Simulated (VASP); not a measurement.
A run of VASP 6.6.1 is set up as follows.

INCAR

```
PREC = Accurate
ENCUT = 500
EDIFF = 1E-6
ISMEAR = 1
SIGMA = 0.2
LREAL = False
LASPH = True
NELM = 200
ALGO = Normal
ISIF = 2
LWAVE = False
LCHARG = False
ISPIN = 2
MAGMOM = 2.1 2.1
LORBIT = 11
LMAXMIX = 4
GGA = PS
IVDW = 12
NBANDS = 23
GGA_COMPAT = False
```

KPOINTS

```
regular mesh
0
Gamma
  10 10 5
```

File POSCAR:

```
Cr
1.0
    2.7140000000      0.0000000000      0.0000000000
   -1.3570000000      2.3503929500      0.0000000000
    0.0000000000      0.0000000000      4.4100000000
Cr
2
Direct
    0.3333333333      0.6666666667      0.2500000000
    0.6666666667      0.3333333333      0.7500000000
```

Potentials or basis: VASP PAW PBE potentials, release 64 (Cr_pv).

Run with:

```bash
$ cat potpaw_PBE.64/Cr_pv/POTCAR > POTCAR
$ mpirun -np 1 vasp_std > vasp.out
```

(1) Predict the net moment.

(2) Predict the site moments.

(3) What does it give for the dispersion energy per atom?

Answers

(1) 1.83 μB per cell.

(2) Cr +0.85 μB.

(3) -0.376 eV.

Caveat: three body term missing; the cell stands under tension; an empty level that is flat over the whole mesh can mark a ghost state of the potentials, or a narrow d or f band.

Timing: the PBEsol+D3(BJ) single point behind this (2 atoms in its input) needed 56 s on one MPI rank of Intel Xeon (Emerald Rapids). The machine was shared with other jobs.
